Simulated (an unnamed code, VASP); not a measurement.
# Two plane-wave programs on Hf2S

Contents of INCAR:

```
PREC = Accurate
ENCUT = 520
EDIFF = 1E-6
ISMEAR = 0
SIGMA = 0.1
LREAL = False
LASPH = True
NELM = 60
ALGO = Normal
ISIF = 2
LWAVE = False
LCHARG = True
GGA = PS
LELF = True
LVHAR = True
NBANDS = 35
```

File KPOINTS:

```
regular mesh
0
Gamma
  2 2 1
```

File POSCAR:

```
Hf2S
1.0
    3.4363369330     -0.0295454132      0.0047996584
   -1.7437555449      2.9111112440     -0.0324451211
    0.0166671570     -0.1204750172     11.7742048565
Hf S
4 2
Direct
    0.6680408400      0.3663716988      0.9160993444
    0.3010096856      0.6583517534      0.3936002632
    0.6361825309      0.3260735861      0.5951790886
    0.3706958420      0.6491595811      0.1036139297
    0.0591749787      0.0764440588      0.7478606732
    0.0184483519      0.0445396279      0.2424355341
```

Input for the unnamed code:

```yaml
crystal:
  lattice:
    - [3.436336933, -0.0295454132, 0.0047996584]
    - [-1.7437555449, 2.911111244, -0.0324451211]
    - [0.016667157, -0.1204750172, 11.7742048565]
  atoms:
    - { symbol: Hf, position: [0.66804084, 0.3663716988, 0.9160993444] }
    - { symbol: Hf, position: [0.3010096856, 0.6583517534, 0.3936002632] }
    - { symbol: Hf, position: [0.6361825309, 0.3260735861, 0.5951790886] }
    - { symbol: Hf, position: [0.370695842, 0.6491595811, 0.1036139297] }
    - { symbol: S, position: [0.0591749787, 0.0764440588, 0.7478606732] }
    - { symbol: S, position: [0.0184483519, 0.0445396279, 0.2424355341] }
basis:
  ecutwfc: 420
kpoints:
  mp_grid: { grid: [2, 2, 1] }
hamiltonian:
  xc: pbesol
scf:
  occupations: { method: gaussian, width: 0.1 }
output:
  forces: true
  stress: true
  eigenvalues: true
```

Change from the starting cell: kmesh displaced: [2, 2, 1] Gamma-centred.

Alike in both runs: task single point; functional PBEsol; k mesh 2 × 2 × 1; occupations gaussian, width 0.1 eV; no spin polarisation.

|  | VASP | unnamed code |
| --- | --- | --- |
| version | VASP 6.6.1 | unnamed code |
| potentials or method | VASP PAW PBE potentials, release 64 (Hf_pv, S), cutoff 520 eV | scalar-relativistic, plane waves, PAW |
| valence electrons in the cell | 52 | 116 |

VASP gave:

- gap on the k mesh at the Fermi level (eV): none
- pressure (GPa): -0.3
- traceless stress, the component that is largest in VASP (GPa): 11.53
- rms of the force components (eV/Å): 1.032

Q: What did the unnamed code give for the same quantities?

A: gap on the k mesh at the Fermi level (eV): none; pressure (GPa): 0.1; traceless stress, the component that is largest in VASP (GPa): 11.56; rms of the force components (eV/Å): 1.030.

VASP's potentials were made for PBE, not for PBEsol. Atom by atom the forces differ by 0.005 eV/Å (rms over components). A gap of «none» marks a metal or a gap that the smearing closes. With one functional, cell and mesh, what is left measures potentials, basis and numerics. VASP's potentials hold 52 valence electrons a cell and the unnamed code's 116, so a difference there can come from the potentials and not from the codes.

The k mesh is coarse, so the values compare programs but aren't converged. Spin-orbit coupling is off throughout.

Run times:

|  | unnamed code | VASP |
| --- | --- | --- |
| wall time | 2.4 s | not given |
| run on | 1 thread | 1 core |
| processor | Arm Neoverse V2 | AMD EPYC 9R45 (Zen 5) |
| launch command | `dft run input.yaml --threads 1 --pin off --max-ram 2560MiB --backend cpu --events-out ev --progress --plain --runs-dir out` | `mpirun -np 1 vasp_std > vasp.out` |

Each run was timed once on a shared host, so it is rough. A run may also have computed things that aren't shown. The unnamed code was a development build.
